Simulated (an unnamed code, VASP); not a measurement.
**Cs: VASP beside the unnamed code**

```
Cs
1.0
     3.21951    0.00000    0.00000
     0.00000    3.21951    0.00000
     0.00000    0.00000    3.21951
Cs
1
Direct
  0.00000 0.00000 0.00000
```

Alike in both runs: task relaxation of cell and atoms; functional PBE; k mesh 11 × 11 × 11; occupations fermi-dirac, width 0.05 eV; no spin polarisation.

|  | VASP | unnamed code |
| --- | --- | --- |
| version | VASP 6.6.1 | unnamed code |
| potentials or method | VASP PAW PBE potentials, release 64 (Cs_sv) | PAW with the unnamed code's default frozen-core files, scalar-relativistic |
| plane-wave cutoff (eV) | 600 | 420 |
| valence electrons in the cell | 9 | 9 |

```csv
,VASP,unnamed code,unnamed code less VASP
relaxed volume (Å³/atom),126.21,126.60,+0.389
relaxed cell length with the largest relative difference (Å),5.016,5.021,+0.0051
```

Neither program's run includes spin-orbit coupling. Noted on VASP's run: the volume moved by over 15 %.

Cost of the runs:

- unnamed code: 13 s of wall time on 1 thread (processor not recorded), started by `dft run input.yaml --threads 1 --pin off --max-ram 2048MiB --backend cpu --events-out ev --progress --plain --runs-dir out`.

Each run was timed once on a host shared with other jobs, which can slow it. The unnamed code's time covers its whole relaxation, of 16 steps. The unnamed code was a development build.
